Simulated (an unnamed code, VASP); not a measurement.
# One calculation of Ga4AsN3, two programs

Contents of INCAR:

```
SYSTEM = Ga4AsN3
  PREC = Accurate
  ENCUT = 600
  EDIFF = 1E-7
  ISMEAR = 0
  SIGMA = 0.1
  LREAL = .FALSE.
  LASPH = .TRUE.
  NELM = 120
  ALGO = Normal
  ISIF = 3
  LWAVE = .FALSE.
  LCHARG = .FALSE.
  GGA = PE
  IBRION = 2
  NSW = 100
  EDIFFG = -0.01
  GGA_COMPAT = .FALSE.
  NELMIN = 4
```

Contents of KPOINTS:

```
Automatic mesh
0
G
  8 8 8
  0 0 0
```

The input POSCAR:

```
Ga4AsN3
1.0
    4.8613643479      0.0000000000      0.0000000000
    0.0000000000      4.8613643479      0.0000000000
    0.0000000000      0.0000000000      4.8613643479
Ga As N
4 1 3
Direct
    0.2734039558      0.7265960442      0.2734039558
    0.2734039558      0.2734039558      0.7265960442
    0.7265960442      0.7265960442      0.7265960442
    0.7265960442      0.2734039558      0.2734039558
    0.0000000000      0.0000000000      0.0000000000
    0.0000000000      0.5000000000      0.5000000000
    0.5000000000      0.5000000000      0.0000000000
    0.5000000000      0.0000000000      0.5000000000
```

Input for the unnamed code:

```yaml
crystal:
  lattice:
    - [4.8613643479, 0.0, 0.0]
    - [0.0, 4.8613643479, 0.0]
    - [0.0, 0.0, 4.8613643479]
  atoms:
    - { symbol: Ga, position: [0.2734039558, 0.7265960442, 0.2734039558] }
    - { symbol: Ga, position: [0.2734039558, 0.2734039558, 0.7265960442] }
    - { symbol: Ga, position: [0.7265960442, 0.7265960442, 0.7265960442] }
    - { symbol: Ga, position: [0.7265960442, 0.2734039558, 0.2734039558] }
    - { symbol: As, position: [0.0, 0.0, 0.0] }
    - { symbol: "N", position: [0.0, 0.5, 0.5] }
    - { symbol: "N", position: [0.5, 0.5, 0.0] }
    - { symbol: "N", position: [0.5, 0.0, 0.5] }
basis:
  ecutwfc: 420
kpoints:
  mp_grid: { grid: [8, 8, 8] }
hamiltonian:
  xc: pbe
scf:
  occupations: { method: gaussian, width: 0.1 }
output:
  forces: true
  stress: true
  eigenvalues: true
relax:
  adjacent_minimum: "off"
  f_tol: 0.01
  max_steps: 80
  cell: { stress_tol: 0.05 }
```

Alike in both runs: task relaxation of cell and atoms; functional PBE; k mesh 8 × 8 × 8; occupations gaussian, width 0.1 eV; no spin polarisation.

|  | VASP | unnamed code |
| --- | --- | --- |
| version | VASP 6.6.1 | unnamed code |
| potentials or method | VASP PAW PBE potentials, release 64 (Ga_d, As, N) | scalar-relativistic, plane waves, PAW |
| plane-wave cutoff (eV) | 600 | 420 |
| valence electrons in the cell | 72 | 82 |

```tsv
	VASP	unnamed code	unnamed code less VASP
gap on the k mesh at the Fermi level, each at its own relaxed structure (eV)	none	none	-
relaxed volume (Å³/atom)	14.35	14.35	-0.008
relaxed length of the cell vector where the two differ most in proportion (Å)	4.861	4.860	-0.0009
```

A gap of «none» marks a metal or a gap that the smearing closes. VASP's potentials hold 72 valence electrons a cell and the unnamed code's 82, so a difference there can come from the potentials and not from the codes.

How long it took:

- unnamed code: 89 s of wall time on 1 thread of an Arm Neoverse V1, started by `dft run input.yaml --threads 1 --pin off --max-ram 2560MiB --backend cpu --events-out ev --progress --plain --runs-dir out`.

Each run was timed once on a host shared with other jobs, which can slow it. The unnamed code's time covers its whole relaxation, of 3 steps. The unnamed code was a development build. These times show the scale of the cost.
